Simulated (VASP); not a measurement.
Write the native input for VASP 6.6.1 that does the following.

- Task: single point
- Functional: LDA
- Potentials or basis: VASP PAW LDA potentials, release 64 (Bi_d, Pt)
- Cutoff: 500 eV
- k mesh: 5 × 5 × 5
- Occupations: methfessel-paxton, width 0.05 eV
- Spin: no spin polarisation
- Dipole correction: no
- Further INCAR settings: ALGO = Normal; EDIFF = 1e-06; NBANDS = 30

The structure of BiPt3 lies in POSCAR:

```
BiPt3
1.0
    4.0282539002      0.0000000000      0.0000000000
    0.0000000000      4.0282539002      0.0000000000
    0.0000000000      0.0000000000      4.0282539002
Bi Pt
1 3
Direct
    0.0000000000      0.0000000000      0.0000000000
    0.0000000000      0.5000000000      0.5000000000
    0.5000000000      0.0000000000      0.5000000000
    0.5000000000      0.5000000000      0.0000000000
```

These files were run (other wordings do the same):

INCAR

```
SYSTEM = BiPt3
ALGO = Normal
EDIFF = 1E-6
ENCUT = 500
GGA_COMPAT = .False.
ISIF = 2
ISMEAR = 1
LASPH = .True.
LCHARG = .False.
LREAL = .False.
LWAVE = .False.
NBANDS = 30
NELM = 120
PREC = Accurate
SIGMA = 0.05
```

KPOINTS

```
k-points
0
Gamma
  5 5 5
  0 0 0
```

Potentials or basis: VASP PAW LDA potentials, release 64 (Bi_d, Pt).

Run with:

```bash
$ cat potpaw_LDA.64/Bi_d/POTCAR potpaw_LDA.64/Pt/POTCAR > POTCAR
$ mpirun -np 1 vasp_std > vasp.out
```

It gave:

```yaml
Pressure: 10.8 GPa
Band_gap_on_the_k_mesh: zero (an odd number of electrons rules out a gap without spin polarisation)
```

Caveat: the cell stands under pressure; spin-orbit coupling is left out, which moves the levels of the heavy elements.

It took 19 s on 1 thread of Intel(R) Xeon(R) Processor (Emerald Rapids), on a shared host, peak memory 0.15 GiB.
